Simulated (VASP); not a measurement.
# W (P4_2/mmc) in VASP: notebook, part 2 of 2

VASP 6.6.1. The steps go on from the part before.

## (4) Single point, PBEsol (strain +0.080 along x and y, -0.040 along z)

INCAR

```
PREC     = Accurate       # precision mode
ENCUT    = 520            # plane-wave cutoff, eV
EDIFF    = 1E-6           # SCF threshold, eV
ISMEAR   = 0              # smearing method
SIGMA    = 0.15           # smearing width, eV
LREAL    = False          # projectors in reciprocal space
LASPH    = True           # aspherical terms in the spheres
NELM     = 100            # most SCF steps
ALGO     = Fast           # electronic algorithm
ISIF     = 2              # what is computed and relaxed
LWAVE    = False          # write WAVECAR
LCHARG   = False          # write CHGCAR
GGA      = PS             # functional
NBANDS   = 66             # bands
```

KPOINTS

```
regular mesh
0
Gamma
  8 8 8
```

POSCAR

```
W
1.0
    5.4346068880      0.0000000000      0.0000000000
    0.0000000000      5.4346068880      0.0000000000
    0.0000000000      0.0000000000      4.8307616782
W
8
Direct
    0.0000000000      0.0000000000      0.0000000000
    0.5000000000      0.5000000000      0.5000000000
    0.0000000000      0.5000000000      0.2500000000
    0.0000000000      0.5000000000      0.7500000000
    0.2500000000      0.0000000000      0.5000000000
    0.7500000000      0.0000000000      0.5000000000
    0.5000000000      0.7500000000      0.0000000000
    0.5000000000      0.2500000000      0.0000000000
```

Potentials or basis: VASP PAW PBE potentials, release 64 (W_sv).

On the command line:

```console
$ cat potpaw_PBE.64/W_sv/POTCAR > POTCAR
$ mpirun -np 1 vasp_std > vasp.out
```

OUTCAR:

```text
PREC = Accurate
   ENCUT = 520
   EDIFF = 1E-6
   ISMEAR = 0
   LREAL = False
   LASPH = True
   NELM = 100
   ISIF = 2
   GGA = PS

 ion  position               nearest neighbor table
   1  0.000  0.000  0.000-   5 2.77   6 2.77   5 2.77   6 2.77   3 2.97   4 2.97   3 2.97   4 2.97
                             7 3.04   8 3.04   7 3.04   8 3.04
   2  0.500  0.500  0.500-   7 2.77   8 2.77   7 2.77   8 2.77   3 2.97   4 2.97   3 2.97   4 2.97
                             5 3.04   6 3.04   5 3.04   6 3.04
   3  0.000  0.500  0.250-   4 2.42   4 2.42   1 2.97   2 2.97   1 2.97   2 2.97   8 3.27   5 3.27
                             6 3.27   5 3.27   6 3.27   7 3.27   7 3.27   8 3.27
   4  0.000  0.500  0.750-   3 2.42   3 2.42   1 2.97   2 2.97   1 2.97   2 2.97   8 3.27   5 3.27
                             6 3.27   5 3.27   6 3.27   7 3.27   7 3.27   8 3.27
   5  0.250  0.000  0.500-   6 2.72   6 2.72   1 2.77   1 2.77   2 3.04   2 3.04   7 3.09   8 3.09
                             8 3.09   7 3.09   3 3.27   3 3.27   4 3.27   4 3.27
   6  0.750  0.000  0.500-   5 2.72   5 2.72   1 2.77   1 2.77   2 3.04   2 3.04   7 3.09   8 3.09
                             8 3.09   7 3.09   3 3.27   3 3.27   4 3.27   4 3.27
   7  0.500  0.750  0.000-   8 2.72   8 2.72   2 2.77   2 2.77   1 3.04   1 3.04   5 3.09   6 3.09
                             5 3.09   6 3.09   3 3.27   4 3.27   3 3.27   4 3.27
   8  0.500  0.250  0.000-   7 2.72   7 2.72   2 2.77   2 2.77   1 3.04   1 3.04   5 3.09   6 3.09
                             5 3.09   6 3.09   3 3.27   4 3.27   3 3.27   4 3.27

  LATTYP: Found a simple tetragonal cell.
 ALAT       =     5.4346068880
 C/A-ratio  =     0.8888888889

  Lattice vectors:

 A1 = (   5.4346068880,   0.0000000000,   0.0000000000)
 A2 = (   0.0000000000,   5.4346068880,   0.0000000000)
 A3 = (   0.0000000000,   0.0000000000,   4.8307616782)

Analysis of symmetry for initial positions (statically):
=====================================================================
 Subroutine PRICEL returns:
 Original cell was already a primitive cell.

 Routine SETGRP: Setting up the symmetry group for a
 simple tetragonal supercell.

 Subroutine GETGRP returns: Found 16 space group operations
 (whereof  8 operations were pure point group operations)
 out of a pool of 16 trial point group operations.

The static configuration has the point symmetry D_2h.
 The point group associated with its full space group is D_4h.

Analysis of symmetry for dynamics (positions and initial velocities):
=====================================================================
 Subroutine PRICEL returns:
 Original cell was already a primitive cell.

 Routine SETGRP: Setting up the symmetry group for a
 simple tetragonal supercell.

 Subroutine GETGRP returns: Found 16 space group operations
 (whereof  8 operations were pure point group operations)
 out of a pool of 16 trial point group operations.

The dynamic configuration has the point symmetry D_2h.
 The point group associated with its full space group is D_4h.

 Subroutine INISYM returns: Found 16 space group operations
 (whereof  8 operations are pure point group operations),
 and found     1 'primitive' translations

----------------------------------------------------------------------------------------

                                     Primitive cell

  volume of cell :     142.6763

  direct lattice vectors                    reciprocal lattice vectors
     5.434606888  0.000000000  0.000000000     0.184005949  0.000000000  0.000000000
[... 77 lines left out ...]
  0.375000  0.125000  0.125000     16.000000
  0.500000  0.125000  0.125000      8.000000
 [... further k-points ...]
   k-points           NKPTS =     75   k-points in BZ     NKDIM =     75   number of bands    NBANDS=     66
   number of dos      NEDOS =    301   number of ions     NIONS =      8
   total plane-waves  NPLWV =  57600
   dimension x,y,z NGX =    40 NGY =   40 NGZ =   36
   dimension x,y,z NGXF=    80 NGYF=   80 NGZF=   72
   ions per type =               8
   NGX,Y,Z   is equivalent  to a cutoff of  12.24, 12.24, 12.39 a.u.
   NGXF,Y,Z  is equivalent  to a cutoff of  24.47, 24.47, 24.78 a.u.
 SYSTEM =  unknown system
   PREC   = accura    normal or accurate (medium, high low for compatibility)
   ISTART =      0    job   : 0-new  1-cont  2-samecut
   ICHARG =      2    charge: 1-file 2-atom 10-const
   ISPIN  =      1    spin polarized calculation?
   LNONCOLLINEAR =      F non collinear calculations
   LSORBIT =      F    spin-orbit coupling
   LASPH  =      T    aspherical Exc in radial PAW
   ENCUT  =  520.0 eV  38.22 Ry    6.18 a.u.  10.10 10.10  8.98*2*pi/ulx,y,z
   NELM   =    100;   NELMIN=  2; NELMDL= -5     # of ELM steps
   EDIFF  = 0.1E-05   stopping-criterion for ELM
   LREAL  =      F    real-space projection
   EDIFFG = 0.1E-04   stopping-criterion for IOM
   NSW    =      0    number of steps for IOM
   IBRION =     -1    ionic relax: 0-MD 1-quasi-New 2-CG
   NFREE  =      0    steps in history (QN), initial steepest desc. (CG)
   ISIF   =      2    stress and relaxation
   ISYM   =      2    0-nonsym 1-usesym 2-fastsym
   POTIM  = 0.5000    time-step for ionic-motion
   TEBEG  =    0.0;   TEEND  =   0.0 temperature during run
   PSTRESS=    0.0 pullay stress
   NELECT =     112.0000    total number of electrons
   NUPDOWN=      -1.0000    fix difference up-down
   EMIN   =  10.00;   EMAX   =-10.00  energy-range for DOS
   EFERMI =   0.00;   METHOD = LEGACY
   ISMEAR =     0;   SIGMA  =   0.15  broadening in eV -4-tet -1-fermi 0-gaus
   EFERMI_NEDOS =   21; number of points for ismear=-14 and -15
   IALGO  =     68    algorithm
   IMIX   =      4    mixing-type and parameters
     AMIX     =   0.40;   BMIX     =  1.00
     AMIX_MAG =   1.60;   BMIX_MAG =  1.00
  volume/ion in A,a.u.               =      17.83       120.35
  Fermi-wavevector in a.u.,A,eV,Ry     =   1.510185  2.853836 31.030254  2.280659
  Thomas-Fermi vector in A             =   2.620409
   LORBIT       =      0    0 simple, 1 ext, 2 COOP (PROOUT), +10 PAW based schemes
   GGA     = PS    functional components
   LHFCALC =     F    Hartree Fock is set to
   AEXX    =    0.0000 exact exchange contribution
   IVDW    =     0    specifies the selected vdW correction
   LEPSILON=     F    determine dielectric tensor
   LRPA    =     F    only Hartree local field effects (RPA)
 non-spin polarized calculation
 RMM-DIIS sequential band-by-band and
 Gauss-broadening in eV      SIGMA  =   0.15
  energy-cutoff  :      520.00
  volume of cell :      142.68
 maximum number of plane-waves:      3880
   NGX = 21   NGY = 21   NGZ = 17

 number of electron     111.9999998 magnetization

 Free energy of the ion-electron system (eV)
  ---------------------------------------------------
  ext. energy  EPLUGINS =         0.00000000
  ---------------------------------------------------
  free energy    TOTEN  =      -106.91208910 eV

  energy without entropy =     -106.86536086  energy(sigma->0) =     -106.88872498

 E-fermi :   9.4297     XC(G=0): -13.0773

 val. band max:        9.4271108265   @ k =   0.1250   0.1250   0.3750
 cond. band min:       9.4383606936   @ k =   0.5000   0.2500   0.5000
 fundamental gap:      0.0112498671
 Fermi energy:         9.4297233821

 k-point     1 :       0.0000    0.0000    0.0000
  band No.  band energies     occupation
      1     -64.8225      2.00000
      2     -64.6576      2.00000
      3     -64.6298      2.00000
      4     -64.5755      2.00000
      5     -64.5755      2.00000
      6     -64.5662      2.00000
[... 1645 lines left out ...]
     65      11.8970      0.00000
     66      12.0410      0.00000

 [... further k-points ...]
[... 5 lines left out ...]
  --------------------------------------------------------------------------------------
  -------------------------------------------------------------------------------------
  Total      -32.4307179    -32.4307179      0.6935277      0.0000000      0.0000000      0.0000000
  in kB     -364.1793053   -364.1793053      7.7879385      0.0000000      0.0000000      0.0000000
  external PRESSURE =    -240.1902240 kB  Pullay stress =       0.0000000 kB

 VOLUME and BASIS-vectors are now :
 -----------------------------------------------------------------------------
  energy-cutoff  :      520.00
  volume of cell :      142.68
      direct lattice vectors                 reciprocal lattice vectors
     5.434606888  0.000000000  0.000000000     0.184005949  0.000000000  0.000000000
     0.000000000  5.434606888  0.000000000     0.000000000  0.184005949  0.000000000
     0.000000000  0.000000000  4.830761678     0.000000000  0.000000000  0.207006693

 POSITION                                       TOTAL-FORCE (eV/Angst)
 -----------------------------------------------------------------------------------
      0.00000      0.00000      0.00000        -0.000000      0.000000      0.000000
      2.71730      2.71730      2.41538        -0.000000      0.000000      0.000000
      0.00000      2.71730      1.20769        -0.000000      0.000000     -0.000000
      0.00000      2.71730      3.62307        -0.000000      0.000000      0.000000
      1.35865      0.00000      2.41538         0.012550      0.000000      0.000000
      4.07596      0.00000      2.41538        -0.012550     -0.000000      0.000000
      2.71730      4.07596      0.00000        -0.000000      0.012550     -0.000000
      2.71730      1.35865      0.00000        -0.000000     -0.012550      0.000000
 -----------------------------------------------------------------------------------
    total drift:                                0.000000     -0.000000      0.000000

  FREE ENERGIE OF THE ION-ELECTRON SYSTEM (eV)
  ---------------------------------------------------
  free  energy   TOTEN  =      -106.9120890994 eV

  energy  without entropy=     -106.8653608582  energy(sigma->0) =     -106.88872498
```

Run time: 12 min. Hardware: 1 thread of Intel Xeon Platinum 8488C (Sapphire Rapids), shared host; peak memory 0.55 GiB.

Results:

```
Free energy            : -106.9121 eV
Pressure               : -24.0 GPa
Largest force          : 0.013 eV/Å
Band gap on the k mesh : zero (bands 56 and 57 overlap by 1.15 eV)
```

Forces in eV/Å, atoms in the order of the input:
```
W    0.000  0.000  0.000
W    0.000  0.000  0.000
W    0.000  0.000  0.000
W    0.000  0.000  0.000
W    0.013  0.000  0.000
W   -0.013  0.000  0.000
W    0.000  0.013  0.000
W    0.000 -0.013  0.000
```

Caveat: the cell differs from its parent crystal (strain +0.080 along x and y, -0.040 along z); the stress differs along the axes, from -36 to 1 GPa; the PAW data sets were made with another functional, which shifts forces and pressure a little; spin-orbit coupling is left out, which moves the levels of the heavy elements.

## (5) The runs side by side

```tsv
cell	further INCAR settings	gap on the mesh (eV)	pressure (GPa)	largest force (eV/Å)
a = 5.435, b = 5.435, c = 4.629 Å, 8 atoms	ALGO = Fast; EDIFF = 1e-07; NBANDS = 66	none	-11.5	0.22
a = 5.032, b = 5.032, c = 5.435 Å, 8 atoms	ALGO = Fast; EDIFF = 1e-07; NBANDS = 66	none	-18.5	0.02
a = 5.435, b = 5.435, c = 4.831 Å, 8 atoms	ALGO = Fast; EDIFF = 1e-06; NBANDS = 66	none	-24.0	0.01
```

Alike in all rows: task single point; level PBEsol; potentials or basis VASP PAW PBE potentials, release 64 (W_sv); no spin polarisation; k mesh 8 × 8 × 8; cutoff (eV) 520; smearing gaussian 0.15 eV.

Caveats: the PAW data sets were made with another functional, which shifts forces and pressure a little; spin-orbit coupling is left out, which moves the levels of the heavy elements; the stress differs along the axes, from -29 to 24 GPa (at least some runs); the stress differs along the axes, from -36 to -10 GPa (at least some runs); the stress differs along the axes, from -36 to 1 GPa (at least some runs).

Total energies depend on the potentials used, so only differences within one code and one set of settings carry meaning.
